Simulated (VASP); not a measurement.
The system is MgZn3S4.

```
CELL_PARAMETERS angstrom
5.45480 0.00000 0.00000
0.00000 5.45480 0.00000
0.00000 0.00000 5.45480
ATOMIC_POSITIONS crystal
Mg 0.50000 0.50000 0.50000
Zn 0.00000 0.00000 0.50000
Zn 0.00000 0.50000 0.00000
Zn 0.50000 0.00000 0.00000
S 0.75633 0.75633 0.24367
S 0.75633 0.24367 0.75633
S 0.24367 0.75633 0.75633
S 0.24367 0.24367 0.24367
```

| Property | Result |
| --- | --- |
| Program | VASP 6.6.1 |
| Task | relaxation of cell and atoms |
| Functional | LDA |
| Potentials or basis | VASP PAW LDA potentials, release 64 (Mg, Zn, S) |
| Cutoff | 600 eV |
| k mesh | 4 × 4 × 4 |
| Occupations | gaussian, width 0.01 eV |
| Spin | no spin polarisation |

At the start: pressure -3.5 GPa; volume 20.29 Å³/atom.

**Question.** How do energy, volume and symmetry change on relaxing?

**Answer.** Over 5 steps the energy falls by 11.2 meV/atom and the volume is 19.33 Å³/atom (-4.7 %); space group P-43m (No. 215, to 0.1 Å) before and after.

Step by step:
| step | energy change (eV) | largest force (eV/Å) | pressure (GPa) | volume (Å³) |
| --- | --- | --- | --- | --- |
| 1 | 0.0000 | 0.1011 | -3.52 | 162.31 |
| 2 | -0.0783 | 0.0244 | 1.41 | 152.06 |
| 3 | -0.0892 | 0.0463 | 0.02 | 154.60 |
| 4 | -0.0895 | 0.0201 | 0.00 | 154.62 |
| 5 | -0.0896 | 0.0022 | 0.00 | 154.63 |

Final structure:
```yaml
crystal:
  lattice:
    - [5.36742, 0.00000, 0.00000]
    - [0.00000, 5.36742, 0.00000]
    - [0.00000, 0.00000, 5.36742]
  atoms:
    - { symbol: Mg, position: [0.50000, 0.50000, 0.50000] }
    - { symbol: Zn, position: [0.00000, 0.00000, 0.50000] }
    - { symbol: Zn, position: [0.00000, 0.50000, 0.00000] }
    - { symbol: Zn, position: [0.50000, 0.00000, 0.00000] }
    - { symbol: S, position: [0.75711, 0.75711, 0.24289] }
    - { symbol: S, position: [0.75711, 0.24289, 0.75711] }
    - { symbol: S, position: [0.24289, 0.75711, 0.75711] }
    - { symbol: S, position: [0.24289, 0.24289, 0.24289] }
```

Cost: the LDA cell relaxation behind this (8 atoms in its input) took 5.5 min of wall time on one MPI rank of Intel Xeon 8481C. Command: `mpirun -np 1 vasp_std > vasp.out`. The host was shared with other jobs, which can slow a run.
